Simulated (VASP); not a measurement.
# NaCl (I4mm) in VASP: single point with PBEsol

Aim: the single point of NaCl with PBEsol.

Everything below comes from runs of VASP 6.6.1. Logs are shortened: lines on timing, memory, paths and dates and some standing lists are left out, and cuts for length are marked.

### 1 The cell of the first run

The structure is tetragonal, space group I4mm (No. 107). Conventional cell: a = 4.005 Å, b = 4.005 Å, c = 5.663 Å, α = 90.00°, β = 90.00°, γ = 90.00°. Na (site symmetry 4mm) has 6 Cl at 2.61 to 3.06 Å within 3.4 Å. Within 3.4 Å of Cl (site symmetry 4mm) lie 6 Na at 2.61 to 3.06 Å.

### 2 Single point, PBEsol

Input file INCAR:

```
SYSTEM = NaCl
PREC = Accurate
ENCUT = 500
EDIFF = 1E-6
ISMEAR = 0
SIGMA = 0.02
LREAL = .FALSE.
LASPH = .TRUE.
NELM = 120
ALGO = Normal
ISIF = 2
LWAVE = .FALSE.
LCHARG = .TRUE.
GGA = PS
LELF = .TRUE.
LVHAR = .TRUE.
NBANDS = 14
GGA_COMPAT = .FALSE.
```

Input file KPOINTS:

```
regular mesh
0
G
  8 8 8
  0 0 0
```

Input file POSCAR:

```
NaCl
1.0
    0.0000000000      2.8317500000      2.8317500000
    2.8317500000      0.0000000000      2.8317500000
    2.8317500000      2.8317500000      0.0000000000
Na Cl
1 1
Direct
    0.0000000000      0.0000000000      0.0000000000
    0.5397280833      0.5397280833      0.4602719167
```

Potentials or basis: VASP PAW PBE potentials, release 64 (Na_pv, Cl).

Launch:

```bash
$ cat potpaw_PBE.64/Na_pv/POTCAR potpaw_PBE.64/Cl/POTCAR > POTCAR
$ mpirun -np 1 vasp_std > vasp.out
```

OUTCAR:

```text
SYSTEM = NaCl
   PREC = Accurate
   ENCUT = 500
   EDIFF = 1E-6
   ISMEAR = 0
   LREAL = .FALSE.
   LASPH = .TRUE.
   NELM = 120
   ISIF = 2
   GGA = PS

 ion  position               nearest neighbor table
   1  0.000  0.000  0.000-   2 2.61
   2  0.540  0.540  0.460-   1 2.61

  LATTYP: Found a face centered cubic cell.
 ALAT       =     5.6635000000

  Lattice vectors:

 A1 = (   0.0000000000,   2.8317500000,   2.8317500000)
 A2 = (   2.8317500000,   0.0000000000,   2.8317500000)
 A3 = (   2.8317500000,   2.8317500000,   0.0000000000)

Analysis of symmetry for initial positions (statically):
=====================================================================
 Subroutine PRICEL returns:
 Original cell was already a primitive cell.

 Routine SETGRP: Setting up the symmetry group for a
 face centered cubic supercell.

 Subroutine GETGRP returns: Found  8 space group operations
 (whereof  8 operations were pure point group operations)
 out of a pool of 48 trial point group operations.

The static configuration has the point symmetry C_4v.

Analysis of symmetry for dynamics (positions and initial velocities):
=====================================================================
 Subroutine PRICEL returns:
 Original cell was already a primitive cell.

 Routine SETGRP: Setting up the symmetry group for a
 face centered cubic supercell.

 Subroutine GETGRP returns: Found  8 space group operations
 (whereof  8 operations were pure point group operations)
 out of a pool of 48 trial point group operations.

The dynamic configuration has the point symmetry C_4v.

 Subroutine INISYM returns: Found  8 space group operations
 (whereof  8 operations are pure point group operations),
 and found     1 'primitive' translations

----------------------------------------------------------------------------------------

                                     Primitive cell

  volume of cell :      45.4145

  direct lattice vectors                    reciprocal lattice vectors
     0.000000000  2.831750000  2.831750000    -0.176569259  0.176569259  0.176569259
     2.831750000  0.000000000  2.831750000     0.176569259 -0.176569259  0.176569259
     2.831750000  2.831750000  0.000000000     0.176569259  0.176569259 -0.176569259

  length of vectors
     4.004699255  4.004699255  4.004699255     0.305826928  0.305826928  0.305826928

  position of ions in fractional coordinates (direct lattice)
     0.000000000  0.000000000  0.000000000
     0.539728083  0.539728083  0.460271917

  ion indices of the primitive-cell ions
   primitive index   ion index
                 1           1
                 2           2

----------------------------------------------------------------------------------------

 KPOINTS: regular mesh

Automatic generation of k-mesh.
 Grid dimensions read from file:
 generate k-points for:    8    8    8

 Generating k-lattice:

  Cartesian coordinates                     Fractional coordinates (reciprocal lattice)
    -0.022071157  0.022071157  0.022071157     0.125000000  0.000000000  0.000000000
     0.022071157 -0.022071157  0.022071157     0.000000000  0.125000000  0.000000000
     0.022071157  0.022071157 -0.022071157     0.000000000  0.000000000  0.125000000

  Length of vectors
     0.038228366  0.038228366  0.038228366

  Shift w.r.t. Gamma in fractional coordinates (k-lattice)
     0.000000000  0.000000000  0.000000000

 Subroutine IBZKPT returns following result:
 ===========================================

 Found     59 irreducible k-points:

 Following reciprocal coordinates:
            Coordinates               Weight
  0.000000  0.000000  0.000000      1.000000
  0.125000  0.000000  0.000000      8.000000
  0.250000  0.000000  0.000000      8.000000
  0.375000  0.000000  0.000000      8.000000
  0.500000  0.000000  0.000000      4.000000
  0.125000  0.125000  0.000000      2.000000
[... 16 lines left out ...]
  0.000000  0.375000  0.250000     16.000000
  0.500000  0.250000  0.000000      8.000000
 [... further k-points ...]
   k-points           NKPTS =     59   k-points in BZ     NKDIM =     59   number of bands    NBANDS=     14
   number of dos      NEDOS =    301   number of ions     NIONS =      2
   total plane-waves  NPLWV =  27000
   dimension x,y,z NGX =    30 NGY =   30 NGZ =   30
   dimension x,y,z NGXF=    60 NGYF=   60 NGZF=   60
   ions per type =               1   1
   NGX,Y,Z   is equivalent  to a cutoff of  12.45, 12.45, 12.45 a.u.
   NGXF,Y,Z  is equivalent  to a cutoff of  24.91, 24.91, 24.91 a.u.
 SYSTEM =  NaCl
   PREC   = accura    normal or accurate (medium, high low for compatibility)
   ISTART =      0    job   : 0-new  1-cont  2-samecut
   ICHARG =      2    charge: 1-file 2-atom 10-const
   ISPIN  =      1    spin polarized calculation?
   LNONCOLLINEAR =      F non collinear calculations
   LSORBIT =      F    spin-orbit coupling
   LASPH  =      T    aspherical Exc in radial PAW
   ENCUT  =  500.0 eV  36.75 Ry    6.06 a.u.   7.30  7.30  7.30*2*pi/ulx,y,z
   NELM   =    120;   NELMIN=  2; NELMDL= -5     # of ELM steps
   EDIFF  = 0.1E-05   stopping-criterion for ELM
   LREAL  =      F    real-space projection
   EDIFFG = 0.1E-04   stopping-criterion for IOM
   NSW    =      0    number of steps for IOM
   IBRION =     -1    ionic relax: 0-MD 1-quasi-New 2-CG
   NFREE  =      0    steps in history (QN), initial steepest desc. (CG)
   ISIF   =      2    stress and relaxation
   ISYM   =      2    0-nonsym 1-usesym 2-fastsym
   POTIM  = 0.5000    time-step for ionic-motion
   TEBEG  =    0.0;   TEEND  =   0.0 temperature during run
   PSTRESS=    0.0 pullay stress
   NELECT =      14.0000    total number of electrons
   NUPDOWN=      -1.0000    fix difference up-down
   EMIN   =  10.00;   EMAX   =-10.00  energy-range for DOS
   EFERMI =   0.00;   METHOD = LEGACY
   ISMEAR =     0;   SIGMA  =   0.02  broadening in eV -4-tet -1-fermi 0-gaus
   EFERMI_NEDOS =   21; number of points for ismear=-14 and -15
   IALGO  =     38    algorithm
   IMIX   =      4    mixing-type and parameters
     AMIX     =   0.40;   BMIX     =  1.00
     AMIX_MAG =   1.60;   BMIX_MAG =  1.00
  volume/ion in A,a.u.               =      22.71       153.24
  Fermi-wavevector in a.u.,A,eV,Ry     =   1.105909  2.089864 16.640388  1.223034
  Thomas-Fermi vector in A             =   2.242402
   LORBIT       =      0    0 simple, 1 ext, 2 COOP (PROOUT), +10 PAW based schemes
   GGA     = PS    functional components
   LHFCALC =     F    Hartree Fock is set to
   AEXX    =    0.0000 exact exchange contribution
   IVDW    =     0    specifies the selected vdW correction
   LEPSILON=     F    determine dielectric tensor
   LRPA    =     F    only Hartree local field effects (RPA)
 non-spin polarized calculation
 Gauss-broadening in eV      SIGMA  =   0.02
  energy-cutoff  :      500.00
  volume of cell :       45.41
 maximum number of plane-waves:      1174
 NGX is ok and might be reduce to    30

 number of electron      13.9999996 magnetization

 Free energy of the ion-electron system (eV)
  ---------------------------------------------------
  ext. energy  EPLUGINS =         0.00000000
  ---------------------------------------------------
  free energy    TOTEN  =        -6.96032969 eV

  energy without entropy =       -6.96032969  energy(sigma->0) =       -6.96032969

 E-fermi :  -0.7000     XC(G=0):  -8.2689

 val. band max:       -0.8633737372   @ k =   0.0000   0.0000   0.0000
 cond. band min:       4.0313404710   @ k =   0.0000   0.0000   0.0000
 fundamental gap:      4.8947142082
 Fermi energy:        -0.7000041496

 k-point     1 :       0.0000    0.0000    0.0000
  band No.  band energies     occupation
      1     -21.5191      2.00000
      2     -21.5148      2.00000
      3     -21.5148      2.00000
      4     -13.4776      2.00000
      5      -0.8801      2.00000
      6      -0.8634      2.00000
      7      -0.8634      2.00000
      8       4.0313      0.00000
      9      10.1469      0.00000
     10      10.1469      0.00000
     11      10.1593      0.00000
     12      12.3474      0.00000
     13      12.4358      0.00000
     14      13.6402      0.00000

 k-point     2 :       0.1250    0.0000    0.0000
  band No.  band energies     occupation
      1     -21.5220      2.00000
      2     -21.5167      2.00000
      3     -21.5152      2.00000
      4     -13.4313      2.00000
      5      -1.2407      2.00000
      6      -0.9130      2.00000
      7      -0.9028      2.00000
      8       4.5285      0.00000
      9       9.5667      0.00000
     10      10.3331      0.00000
     11      10.3423      0.00000
     12      12.0636      0.00000
     13      12.1547      0.00000
     14      14.5872      0.00000

 k-point     3 :       0.2500    0.0000    0.0000
  band No.  band energies     occupation
      1     -21.5317      2.00000
      2     -21.5181      2.00000
      3     -21.5160      2.00000
      4     -13.3163      2.00000
      5      -1.9674      2.00000
      6      -1.0048      2.00000
      7      -0.9949      2.00000
      8       5.5043      0.00000
      9       8.9560      0.00000
     10      10.4079      0.00000
     11      10.4386      0.00000
     12      12.2548      0.00000
     13      12.3348      0.00000
     14      14.4699      0.00000
[... 324 lines left out ...]
 k-point    23 :       0.0000    0.3750    0.2500
  band No.  band energies     occupation
      1     -21.5333      2.00000
      2     -21.5239      2.00000
      3     -21.5202      2.00000
      4     -13.1922      2.00000
      5      -2.2510      2.00000
      6      -1.3583      2.00000
      7      -1.2786      2.00000
      8       6.6835      0.00000
      9       7.8594      0.00000
     10       9.2956      0.00000
     11      11.5981      0.00000
     12      12.3129      0.00000
     13      14.1230      0.00000
     14      17.0064      0.00000

 k-point    24 :       0.5000    0.2500    0.0000
  band No.  band energies     occupation
      1     -21.5400      2.00000
      2     -21.5246      2.00000
      3     -21.5201      2.00000
      4     -13.1212      2.00000
      5      -2.4352      2.00000
      6      -1.6273      2.00000
      7      -1.2932      2.00000
      8       7.1007      0.00000
      9       8.2226      0.00000
     10       9.1455      0.00000
     11      11.2225      0.00000
     12      12.9747      0.00000
     13      15.2747      0.00000
     14      16.0538      0.00000

 [... further k-points ...]

------------------------ aborting loop because EDIFF is reached ----------------------------------------

  FORCE on cell =-STRESS in cart. coord.  units (eV):
  Direction    XX          YY          ZZ          XY          YZ          ZX
  --------------------------------------------------------------------------------------
  -------------------------------------------------------------------------------------
  Total       -0.2523868     -0.2523868      0.2931382      0.0000000      0.0000000      0.0000000
  in kB       -8.9039464     -8.9039464     10.3416129      0.0000000      0.0000000      0.0000000
  external PRESSURE =      -2.4887600 kB  Pullay stress =       0.0000000 kB

 VOLUME and BASIS-vectors are now :
 -----------------------------------------------------------------------------
  energy-cutoff  :      500.00
  volume of cell :       45.41
      direct lattice vectors                 reciprocal lattice vectors
     0.000000000  2.831750000  2.831750000    -0.176569259  0.176569259  0.176569259
     2.831750000  0.000000000  2.831750000     0.176569259 -0.176569259  0.176569259
     2.831750000  2.831750000  0.000000000     0.176569259  0.176569259 -0.176569259

 POSITION                                       TOTAL-FORCE (eV/Angst)
 -----------------------------------------------------------------------------------
      0.00000      0.00000      0.00000         0.000000      0.000000      0.343571
      2.83175      2.83175      3.05675         0.000000      0.000000     -0.343571
 -----------------------------------------------------------------------------------
    total drift:                               -0.000000     -0.000000      0.000599

  FREE ENERGIE OF THE ION-ELECTRON SYSTEM (eV)
  ---------------------------------------------------
  free  energy   TOTEN  =        -6.9603296919 eV

  energy  without entropy=       -6.9603296919  energy(sigma->0) =       -6.96032969
```

Wall time 27 s (1 thread of Intel Xeon Platinum 8375C at 2.90GHz (Ice Lake), shared host); peak memory 0.17 GiB.

What came out:

```
Free energy            : -6.9603 eV
Pressure               : -0.2 GPa
Largest force          : 0.344 eV/Å
Band gap on the k mesh : 4.89 eV
```

Forces on the atoms (eV/Å):
```
Na   0.000  0.000  0.344
Cl   0.000  0.000 -0.344
```

Stress tensor (GPa, compression positive):
```
-0.89  0.00  0.00
 0.00 -0.89  0.00
 0.00  0.00  1.03
```

Caveat: the PAW data sets were made with another functional, which shifts forces and pressure a little. A k mesh can miss the band edges.
